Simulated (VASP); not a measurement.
A run of VASP 6.6.1 is set up as follows.

Contents of INCAR:

```
ALGO = Normal
EDIFF = 1E-6
ENCUT = 520
GGA = PE
ISIF = 2
ISMEAR = -1
LASPH = True
LCHARG = False
LREAL = False
LWAVE = False
NBANDS = 12
NELM = 60
PREC = Accurate
SIGMA = 0.08
```

File KPOINTS:

```
k-points
0
Gamma
  16 16 16
```

File POSCAR:

```
Cu
1.0
   -1.4134162538      1.4134162538      1.4134162538
    1.4134162538     -1.4134162538      1.4134162538
    1.4134162538      1.4134162538     -1.4134162538
Cu
1
Direct
    0.0000000000      0.0000000000      0.0000000000
```

Potentials or basis: VASP PAW PBE potentials, release 64 (Cu).

Command:

```sh
$ cat potpaw_PBE.64/Cu/POTCAR > POTCAR
$ mpirun -np 1 vasp_std > vasp.out
```

(1) Predict the pressure.

## Answers

(1) 10.4 GPa.

Run time: the PBE single point behind this took 22 s (wall time) on one MPI rank of Intel Xeon Platinum 8259CL (Skylake/Cascade Lake). The host was shared with other jobs, which can slow a run.
